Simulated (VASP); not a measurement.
Write the native input for VASP 6.6.1 that does the following.

```
Task                   : relaxation of shape and atoms at fixed volume
Functional             : PBE
Potentials or basis    : VASP PAW PBE potentials, release 64 (Cd, Hg, S)
Cutoff                 : 500 eV
k mesh                 : 8 × 8 × 6
Occupations            : gaussian, width 0.01 eV
Spin                   : no spin polarisation
Dipole correction      : no
Further INCAR settings : ALGO = Normal; EDIFF = 1e-07; IBRION = 2; EDIFFG = -0.01; NSW = 50; ISIF = 4
```

The structure of CdHgS2 lies in POSCAR:

```
CdHgS2
1.0
    4.0891625947      0.0000000000      0.0000000000
    0.0000000000      4.0891625947      0.0000000000
    0.0000000000      0.0000000000      5.7552233250
Cd Hg S
1 1 2
Direct
    0.0000000000      0.0000000000      0.0000000000
    0.5000000000      0.5000000000      0.5000000000
    0.5000000000      0.0000000000      0.2462938525
    0.0000000000      0.5000000000      0.7537061475
```

The input as run:

INCAR

```
SYSTEM = CdHgS2
PREC = Accurate ; ENCUT = 500
EDIFF = 1E-7 ; ISMEAR = 0
SIGMA = 0.01 ; LREAL = .False.
LASPH = .True. ; NELM = 120
ALGO = Normal ; ISIF = 4
LWAVE = .False. ; LCHARG = .False.
GGA = PE ; IBRION = 2
NSW = 50 ; EDIFFG = -0.01
GGA_COMPAT = .False. ; NELMIN = 4
```

KPOINTS

```
Automatic mesh
0
Gamma
  8 8 6
  0 0 0
```

Potentials or basis: VASP PAW PBE potentials, release 64 (Cd, Hg, S).

The run is started by

```sh
$ cat potpaw_PBE.64/Cd/POTCAR potpaw_PBE.64/Hg/POTCAR potpaw_PBE.64/S/POTCAR > POTCAR
$ mpirun -np 1 vasp_std > vasp.out
```

It gave:

The pressure after relaxing is 6.5 GPa. The band gap on the k mesh is 0.38 eV.

Caveat: spin-orbit coupling is left out, which moves the levels of the heavy elements.

Wall time 2.6 min on 1 thread of Oxide Virtual Turin-like Processor (shared host), peak memory 0.24 GiB.
